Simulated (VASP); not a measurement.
# KF (P6_3/mmc) in VASP: settings compared, part 2 of 2

VASP 6.6.1. The steps go on from the part before.

## (3) Single point, PBE (epitaxial xy strain -1.0%)

Contents of INCAR:

```
SYSTEM = KF
PREC     = Accurate       ! precision mode
ENCUT    = 520            ! plane-wave cutoff, eV
EDIFF    = 1E-6           ! SCF threshold, eV
ISMEAR   = -1             ! smearing method
SIGMA    = 0.02           ! smearing width, eV
LREAL    = .False.        ! projectors in reciprocal space
LASPH    = .True.         ! aspherical terms in the spheres
NELM     = 80             ! most SCF steps
ALGO     = Normal         ! electronic algorithm
ISIF     = 2              ! what is computed and relaxed
LWAVE    = .False.        ! write WAVECAR
LCHARG   = .False.        ! write CHGCAR
GGA      = PE             ! functional
NBANDS   = 24             ! bands
```

Contents of KPOINTS:

```
regular mesh
0
Gamma
  6 6 6
  0 0 0
```

Contents of POSCAR:

```
KF
1.0
    4.4401521950      0.0000000000      0.0000000000
   -2.2200760975      3.8452845975      0.0000000000
    0.0000000000      0.0000000000      5.2961418054
K F
2 2
Direct
    0.3333333333      0.6666666667     -0.0625000000
    0.6666666667      0.3333333333      0.4375000000
    0.3333333333      0.6666666667      0.4375000000
    0.6666666667      0.3333333333      0.9375000000
```

Potentials or basis: VASP PAW PBE potentials, release 64 (K_sv, F).

Started as:

```console
$ cat potpaw_PBE.64/K_sv/POTCAR potpaw_PBE.64/F/POTCAR > POTCAR
$ mpirun -np 1 vasp_std > vasp.out
```

OUTCAR:

```text
SYSTEM = KF
   PREC = Accurate
   ENCUT = 520
   EDIFF = 1E-6
   ISMEAR = -1
   LREAL = .False.
   LASPH = .True.
   NELM = 80
   ISIF = 2
   GGA = PE

 ion  position               nearest neighbor table
   1  0.333  0.667  0.938-   4 2.56   4 2.56   4 2.56   3 2.65   3 2.65   2 3.69   2 3.69   2 3.69
                             2 3.69   2 3.69   2 3.69
   2  0.667  0.333  0.438-   3 2.56   3 2.56   3 2.56   4 2.65   4 2.65   1 3.69   1 3.69   1 3.69
                             1 3.69   1 3.69   1 3.69
   3  0.333  0.667  0.438-   2 2.56   2 2.56   2 2.56   1 2.65   1 2.65
   4  0.667  0.333  0.938-   1 2.56   1 2.56   1 2.56   2 2.65   2 2.65

  LATTYP: Found a hexagonal cell.
 ALAT       =     4.4401521950
 C/A-ratio  =     1.1927838445

  Lattice vectors:

 A1 = (   4.4401521950,   0.0000000000,   0.0000000000)
 A2 = (  -2.2200760975,   3.8452845975,   0.0000000000)
 A3 = (   0.0000000000,   0.0000000000,   5.2961418054)

Analysis of symmetry for initial positions (statically):
=====================================================================
 Subroutine PRICEL returns:
 Original cell was already a primitive cell.

 Routine SETGRP: Setting up the symmetry group for a
 hexagonal supercell.

 Subroutine GETGRP returns: Found 24 space group operations
 (whereof  6 operations were pure point group operations)
 out of a pool of 24 trial point group operations.

The static configuration has the point symmetry C_3v.
 The point group associated with its full space group is D_6h.

Analysis of symmetry for dynamics (positions and initial velocities):
=====================================================================
 Subroutine PRICEL returns:
 Original cell was already a primitive cell.

 Routine SETGRP: Setting up the symmetry group for a
 hexagonal supercell.

 Subroutine GETGRP returns: Found 24 space group operations
 (whereof  6 operations were pure point group operations)
 out of a pool of 24 trial point group operations.

[... 118 lines left out ...]
   EMIN   =  10.00;   EMAX   =-10.00  energy-range for DOS
   EFERMI =   0.00;   METHOD = LEGACY
   ISMEAR =    -1;   SIGMA  =   0.02  broadening in eV -4-tet -1-fermi 0-gaus
   EFERMI_NEDOS =   21; number of points for ismear=-14 and -15
   IALGO  =     38    algorithm
   IMIX   =      4    mixing-type and parameters
     AMIX     =   0.40;   BMIX     =  1.00
     AMIX_MAG =   1.60;   BMIX_MAG =  1.00
  volume/ion in A,a.u.               =      22.61       152.55
  Fermi-wavevector in a.u.,A,eV,Ry     =   1.157967  2.188240 18.243882  1.340888
  Thomas-Fermi vector in A             =   2.294574
   LORBIT       =      0    0 simple, 1 ext, 2 COOP (PROOUT), +10 PAW based schemes
   GGA     = PE    functional components
[... 5 lines left out ...]
 non-spin polarized calculation
  energy-cutoff  :      520.00
  volume of cell :       90.42
 maximum number of plane-waves:      2468
 NGX is ok and might be reduce to    36

 number of electron      31.9999998 magnetization

 Free energy of the ion-electron system (eV)
  ---------------------------------------------------
  ext. energy  EPLUGINS =         0.00000000
  ---------------------------------------------------
  free energy    TOTEN  =       -16.42047631 eV

  energy without entropy =      -16.42047631  energy(sigma->0) =      -16.42047631

 E-fermi :  -2.8239     XC(G=0):  -7.4784

 val. band max:       -3.3079481330   @ k =   0.0000   0.0000   0.0000
 cond. band min:       2.1264364726   @ k =   0.0000   0.0000   0.0000
 fundamental gap:      5.4343846056
 Fermi energy:        -2.8239052940

 k-point     1 :       0.0000    0.0000    0.0000
  band No.  band energies     occupation
      1     -29.4425      2.00000
      2     -29.3242      2.00000
      3     -21.9921      2.00000
      4     -21.9673      2.00000
      5     -13.2301      2.00000
      6     -12.9914      2.00000
[... 637 lines left out ...]
     23       8.4145      0.00000
     24       8.4145      0.00000

 [... further k-points ...]

------------------------ aborting loop because EDIFF is reached ----------------------------------------

  FORCE on cell =-STRESS in cart. coord.  units (eV):
  Direction    XX          YY          ZZ          XY          YZ          ZX
  --------------------------------------------------------------------------------------
  -------------------------------------------------------------------------------------
  Total        1.0062937      1.0062937      0.8621647      0.0000000      0.0000000      0.0000000
  in kB       17.8299190     17.8299190     15.2761834      0.0000000      0.0000000      0.0000000
  external PRESSURE =      16.9786738 kB  Pullay stress =       0.0000000 kB

 VOLUME and BASIS-vectors are now :
 -----------------------------------------------------------------------------
  energy-cutoff  :      520.00
  volume of cell :       90.42
      direct lattice vectors                 reciprocal lattice vectors
     4.440152195  0.000000000  0.000000000     0.225217505  0.130029387  0.000000000
    -2.220076097  3.845284598  0.000000000     0.000000000  0.260058774  0.000000000
     0.000000000  0.000000000  5.296141805     0.000000000  0.000000000  0.188816697

 POSITION                                       TOTAL-FORCE (eV/Angst)
 -----------------------------------------------------------------------------------
     -0.00000      2.56352      4.96513        -0.000000      0.000000      0.000000
      2.22008      1.28176      2.31706         0.000000      0.000000     -0.000000
     -0.00000      2.56352      2.31706        -0.000000      0.000000      0.000000
      2.22008      1.28176      4.96513         0.000000     -0.000000     -0.000000
 -----------------------------------------------------------------------------------
    total drift:                               -0.000000      0.000000      0.000000

  FREE ENERGIE OF THE ION-ELECTRON SYSTEM (eV)
  ---------------------------------------------------
  free  energy   TOTEN  =       -16.4204763082 eV

  energy  without entropy=      -16.4204763082  energy(sigma->0) =      -16.42047631
```

It took 40 s on 1 thread of Intel Xeon Platinum 8488C (Sapphire Rapids), shared host; peak memory 0.23 GiB.

Results:

```yaml
Free_energy: -16.4205 eV
Pressure: 1.7 GPa
Band_gap_on_the_k_mesh: 5.43 eV
```

Caveat: the cell differs from its parent crystal (epitaxial xy strain -1.0%); the structure was generated, so it needn't be the stable form of KF. A k mesh can miss the band edges.

## (4) Single point, PBE

This run uses another cell than the first one, of 22.96 Å³/atom.

Contents of INCAR:

```
SYSTEM = KF
PREC = Accurate
ENCUT = 520
EDIFF = 1E-6
ISMEAR = -1
SIGMA = 0.02
LREAL = .False.
LASPH = .True.
NELM = 60
ALGO = Normal
ISIF = 2
LWAVE = .False.
LCHARG = .False.
GGA = PE
NBANDS = 24
```

Contents of KPOINTS:

```
Automatic mesh
0
Gamma
  6 6 6
  0 0 0
```

Contents of POSCAR:

```
KF
1.0
    4.4850022171      0.0000000000      0.0000000000
   -2.2425011086      3.8841258561      0.0000000000
    0.0000000000      0.0000000000      5.2712956397
K F
2 2
Direct
    0.3333333333      0.6666666667     -0.0625000000
    0.6666666667      0.3333333333      0.4375000000
    0.3333333333      0.6666666667      0.4375000000
    0.6666666667      0.3333333333      0.9375000000
```

Potentials or basis: VASP PAW PBE potentials, release 64 (K_sv, F).

Started as:

```console
$ cat potpaw_PBE.64/K_sv/POTCAR potpaw_PBE.64/F/POTCAR > POTCAR
$ mpirun -np 1 vasp_std > vasp.out
```

OUTCAR:

```text
SYSTEM = KF
   PREC = Accurate
   ENCUT = 520
   EDIFF = 1E-6
   ISMEAR = -1
   LREAL = .False.
   LASPH = .True.
   NELM = 60
   ISIF = 2
   GGA = PE

 ion  position               nearest neighbor table
   1  0.333  0.667  0.938-   4 2.59   4 2.59   4 2.59   3 2.64   3 2.64   2 3.69   2 3.69   2 3.69
                             2 3.69   2 3.69   2 3.69
   2  0.667  0.333  0.438-   3 2.59   3 2.59   3 2.59   4 2.64   4 2.64   1 3.69   1 3.69   1 3.69
                             1 3.69   1 3.69   1 3.69
   3  0.333  0.667  0.438-   2 2.59   2 2.59   2 2.59   1 2.64   1 2.64
   4  0.667  0.333  0.938-   1 2.59   1 2.59   1 2.59   2 2.64   2 2.64

  LATTYP: Found a hexagonal cell.
 ALAT       =     4.4850022171
 C/A-ratio  =     1.1753161726

  Lattice vectors:

 A1 = (   4.4850022171,   0.0000000000,   0.0000000000)
 A2 = (  -2.2425011086,   3.8841258561,   0.0000000000)
 A3 = (   0.0000000000,   0.0000000000,   5.2712956397)

Analysis of symmetry for initial positions (statically):
=====================================================================
 Subroutine PRICEL returns:
 Original cell was already a primitive cell.

 Routine SETGRP: Setting up the symmetry group for a
 hexagonal supercell.

 Subroutine GETGRP returns: Found 24 space group operations
 (whereof  6 operations were pure point group operations)
 out of a pool of 24 trial point group operations.

The static configuration has the point symmetry C_3v.
 The point group associated with its full space group is D_6h.

Analysis of symmetry for dynamics (positions and initial velocities):
=====================================================================
 Subroutine PRICEL returns:
 Original cell was already a primitive cell.

 Routine SETGRP: Setting up the symmetry group for a
 hexagonal supercell.

 Subroutine GETGRP returns: Found 24 space group operations
 (whereof  6 operations were pure point group operations)
 out of a pool of 24 trial point group operations.

[... 118 lines left out ...]
   EMIN   =  10.00;   EMAX   =-10.00  energy-range for DOS
   EFERMI =   0.00;   METHOD = LEGACY
   ISMEAR =    -1;   SIGMA  =   0.02  broadening in eV -4-tet -1-fermi 0-gaus
   EFERMI_NEDOS =   21; number of points for ismear=-14 and -15
   IALGO  =     38    algorithm
   IMIX   =      4    mixing-type and parameters
     AMIX     =   0.40;   BMIX     =  1.00
     AMIX_MAG =   1.60;   BMIX_MAG =  1.00
  volume/ion in A,a.u.               =      22.96       154.92
  Fermi-wavevector in a.u.,A,eV,Ry     =   1.152039  2.177037 18.057558  1.327193
  Thomas-Fermi vector in A             =   2.288692
   LORBIT       =      0    0 simple, 1 ext, 2 COOP (PROOUT), +10 PAW based schemes
   GGA     = PE    functional components
[... 5 lines left out ...]
 non-spin polarized calculation
  energy-cutoff  :      520.00
  volume of cell :       91.83
 maximum number of plane-waves:      2494
 NGX is ok and might be reduce to    36

 number of electron      32.0000011 magnetization

 Free energy of the ion-electron system (eV)
  ---------------------------------------------------
  ext. energy  EPLUGINS =         0.00000000
  ---------------------------------------------------
  free energy    TOTEN  =       -16.43441279 eV

  energy without entropy =      -16.43441279  energy(sigma->0) =      -16.43441279

 E-fermi :  -2.8410     XC(G=0):  -7.4142

 val. band max:       -3.3265200870   @ k =   0.0000   0.0000   0.0000
 cond. band min:       2.0402521786   @ k =   0.0000   0.0000   0.0000
 fundamental gap:      5.3667722656
 Fermi energy:        -2.8409944586

 k-point     1 :       0.0000    0.0000    0.0000
  band No.  band energies     occupation
      1     -29.5180      2.00000
      2     -29.4040      2.00000
      3     -22.0155      2.00000
      4     -21.9928      2.00000
      5     -13.2905      2.00000
      6     -13.0712      2.00000
[... 637 lines left out ...]
     23       8.3448      0.00000
     24       8.3448      0.00000

 [... further k-points ...]

------------------------ aborting loop because EDIFF is reached ----------------------------------------

  FORCE on cell =-STRESS in cart. coord.  units (eV):
  Direction    XX          YY          ZZ          XY          YZ          ZX
  --------------------------------------------------------------------------------------
  -------------------------------------------------------------------------------------
  Total        0.6358799      0.6358799      0.9043869     -0.0000000     -0.0000000      0.0000000
  in kB       11.0946177     11.0946177     15.7794375     -0.0000000     -0.0000000      0.0000000
  external PRESSURE =      12.6562243 kB  Pullay stress =       0.0000000 kB

 VOLUME and BASIS-vectors are now :
 -----------------------------------------------------------------------------
  energy-cutoff  :      520.00
  volume of cell :       91.83
      direct lattice vectors                 reciprocal lattice vectors
     4.485002217  0.000000000  0.000000000     0.222965330  0.128729093  0.000000000
    -2.242501109  3.884125856  0.000000000     0.000000000  0.257458187  0.000000000
     0.000000000  0.000000000  5.271295640     0.000000000  0.000000000  0.189706681

 POSITION                                       TOTAL-FORCE (eV/Angst)
 -----------------------------------------------------------------------------------
     -0.00000      2.58942      4.94184         0.000000      0.000000     -0.000000
      2.24250      1.29471      2.30619        -0.000000      0.000000     -0.000000
     -0.00000      2.58942      2.30619        -0.000000      0.000000     -0.000000
      2.24250      1.29471      4.94184         0.000000     -0.000000      0.000000
 -----------------------------------------------------------------------------------
    total drift:                               -0.000000      0.000000      0.000000

  FREE ENERGIE OF THE ION-ELECTRON SYSTEM (eV)
  ---------------------------------------------------
  free  energy   TOTEN  =       -16.4344127884 eV

  energy  without entropy=      -16.4344127884  energy(sigma->0) =      -16.43441279
```

Run time: 38 s. Hardware: 1 thread of Intel Xeon Platinum 8488C (Sapphire Rapids), shared host; peak memory 0.23 GiB.

Results:

```yaml
Free_energy: -16.4344 eV
Pressure: 1.3 GPa
Band_gap_on_the_k_mesh: 5.37 eV
```

Levels at points of the mesh, in eV from the valence-band top:
```
           k point  band 12  band 13  band 14  band 15  band 16  band 17  band 18  band 19  band 20  band 21
(0.00, 0.00, 0.00)    -0.31    -0.31    -0.31    -0.16     0.00     5.37     9.88    10.50    10.50    10.94
(0.50, 0.00, 0.00)    -0.35    -0.19    -0.13    -0.11    -0.09     7.32     8.88     9.11     9.59    10.97
(0.00, 0.00, 0.50)    -0.49    -0.34    -0.34    -0.34    -0.34     6.99     6.99    10.92    10.92    10.92
(0.50, 0.00, 0.50)    -0.63    -0.31    -0.31    -0.18    -0.18     8.02     8.02    10.70    10.70    11.02
```

Caveat: the structure was generated, so it needn't be the stable form of KF. A k mesh can miss the band edges.

## (5) Single point, r2SCAN (epitaxial xy strain -3.0%)

Contents of POSCAR:

```
KF
1.0
    4.3504521506      0.0000000000      0.0000000000
   -2.1752260753      3.7676020804      0.0000000000
    0.0000000000      0.0000000000      5.3325079667
K F
2 2
Direct
    0.3333333333      0.6666666667     -0.0625000000
    0.6666666667      0.3333333333      0.4375000000
    0.3333333333      0.6666666667      0.4375000000
    0.6666666667      0.3333333333      0.9375000000
```

Contents of INCAR.step1:

```
PREC = Accurate
ENCUT = 520
ISMEAR = 0
SIGMA = 0.01
LREAL = False
LASPH = True
NELM = 60
NBANDS = 24
GGA = PE
ALGO = Normal
EDIFF = 1E-4
LWAVE = True
LCHARG = False
```

Contents of INCAR.step2:

```
PREC = Accurate
ENCUT = 520
EDIFF = 1E-7
ISMEAR = 0
SIGMA = 0.01
LREAL = False
LASPH = True
NELM = 60
ALGO = Normal
ISIF = 2
LWAVE = False
LCHARG = True
METAGGA = R2SCAN
LMIXTAU = True
LELF = True
LVHAR = True
NBANDS = 24
ISTART = 1
```

Contents of KPOINTS:

```
regular mesh
0
Gamma
  6 6 6
```

Started as:

```console
$ cat potpaw_PBE.64/K_sv/POTCAR potpaw_PBE.64/F/POTCAR > POTCAR
$ cp INCAR.step1 INCAR
$ mpirun -np 1 vasp_std > vasp.out
$ cp INCAR.step2 INCAR
$ mpirun -np 1 vasp_std > vasp.out
```

Wall time 2.2 min (1 thread of Intel Xeon Platinum 8488C (Sapphire Rapids), shared host); peak memory 0.22 GiB.

It converged, with:

| Property | Result |
| --- | --- |
| Free energy | -29.6593 eV |
| Pressure | 1.5 GPa |
| Band gap on the k mesh | 6.14 eV (least direct gap 6.15 eV) |

Stress tensor (GPa, compression positive):
```
 2.31  0.00  0.00
 0.00  2.31  0.00
 0.00  0.00 -0.03
```

Levels at points of the mesh, in eV from the valence-band top:
```
           k point  band 13  band 14  band 15  band 16  band 17  band 18  band 19  band 20
(0.00, 0.00, 0.00)    -0.28    -0.28    -0.16    -0.01     6.14    10.87    11.51    11.51
(0.50, 0.00, 0.00)    -0.15    -0.12    -0.11    -0.07     8.00     9.46    10.32    10.47
(0.00, 0.00, 0.50)    -0.32    -0.32    -0.32    -0.32     7.78     7.78    12.07    12.07
(0.50, 0.00, 0.50)    -0.29    -0.29    -0.11    -0.11     8.67     8.67    11.94    11.94
```

Caveat: the cell differs from its parent crystal (epitaxial xy strain -3.0%); the structure was generated, so it needn't be the stable form of KF; the PAW data sets were made with another functional, which shifts forces and pressure a little.

## (6) The runs side by side

| level | cell | smearing | gap on the mesh (eV) | pressure (GPa) |
| --- | --- | --- | --- | --- |
| PBE | a = 4.350, b = 4.350, c = 5.333 Å, angles 90.0, 90.0, 120.0°, 4 atoms | fermi-dirac 0.02 eV | 5.57 | 2.9 |
| PBE | a = 4.440, b = 4.440, c = 5.296 Å, angles 90.0, 90.0, 120.0°, 4 atoms | fermi-dirac 0.02 eV | 5.43 | 1.7 |
| PBE | a = 4.485, b = 4.485, c = 5.271 Å, angles 90.0, 90.0, 120.0°, 4 atoms | fermi-dirac 0.02 eV | 5.37 | 1.3 |
| r2SCAN | a = 4.350, b = 4.350, c = 5.333 Å, angles 90.0, 90.0, 120.0°, 4 atoms | gaussian 0.01 eV | 6.14 | 1.5 |

Alike in all rows: task single point; potentials or basis VASP PAW PBE potentials, release 64 (K_sv, F); no spin polarisation; k mesh 6 × 6 × 6; cutoff (eV) 520.

Caveats: the structure was generated, so it needn't be the stable form of KF; the PAW data sets were made with another functional, which shifts forces and pressure a little (at least some runs).

Total energies depend on the potentials used, so only differences within one code and one set of settings carry meaning.
